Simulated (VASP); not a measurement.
Wanted: the native input for a VASP 6.6.1 run.

```
Task                   : single point
Functional             : PBE
Potentials or basis    : VASP PAW PBE potentials, release 64 (Al, As)
Cutoff                 : 500 eV
k mesh                 : 8 × 8 × 8
Occupations            : gaussian, width 0.02 eV
Spin                   : no spin polarisation
Dipole correction      : no
Further INCAR settings : ALGO = Normal; EDIFF = 1e-06; NBANDS = 11
```

The structure of AlAs lies in POSCAR:

```
AlAs
1.0
    0.0000000000      2.8639378807      2.8639378807
    2.8639378807      0.0000000000      2.8639378807
    2.8639378807      2.8639378807      0.0000000000
Al As
1 1
Direct
    0.0000000000      0.0000000000      0.0000000000
    0.2500000000      0.2500000000      0.2500000000
```

The input as run:

INCAR

```
SYSTEM = AlAs
ALGO     = Normal         ! electronic algorithm
EDIFF    = 1E-6           ! SCF threshold, eV
ENCUT    = 500            ! plane-wave cutoff, eV
GGA      = PE             ! functional
GGA_COMPAT= .False.      
ISIF     = 2              ! what is computed and relaxed
ISMEAR   = 0              ! smearing method
LASPH    = .True.         ! aspherical terms in the spheres
LCHARG   = .True.         ! write CHGCAR
LELF     = .True.         ! ELF
LREAL    = .False.        ! projectors in reciprocal space
LVHAR    = .True.       
LWAVE    = .False.        ! write WAVECAR
NBANDS   = 11             ! bands
NELM     = 120            ! most SCF steps
PREC     = Accurate       ! precision mode
SIGMA    = 0.02           ! smearing width, eV
```

KPOINTS

```
k-points
0
Gamma
  8 8 8
  0 0 0
```

Potentials or basis: VASP PAW PBE potentials, release 64 (Al, As).

Run with:

```sh
$ cat potpaw_PBE.64/Al/POTCAR potpaw_PBE.64/As/POTCAR > POTCAR
$ mpirun -np 1 vasp_std > vasp.out
```

It gave:

The pressure is 0.2 GPa and the band gap on the k mesh is 1.49 eV (least direct gap 1.78 eV).

Run time: 13 s on 1 thread of Intel(R) Xeon(R) Platinum 8259CL CPU @ 2.50GHz (Skylake/Cascade Lake), on a shared host, peak memory 0.17 GiB.
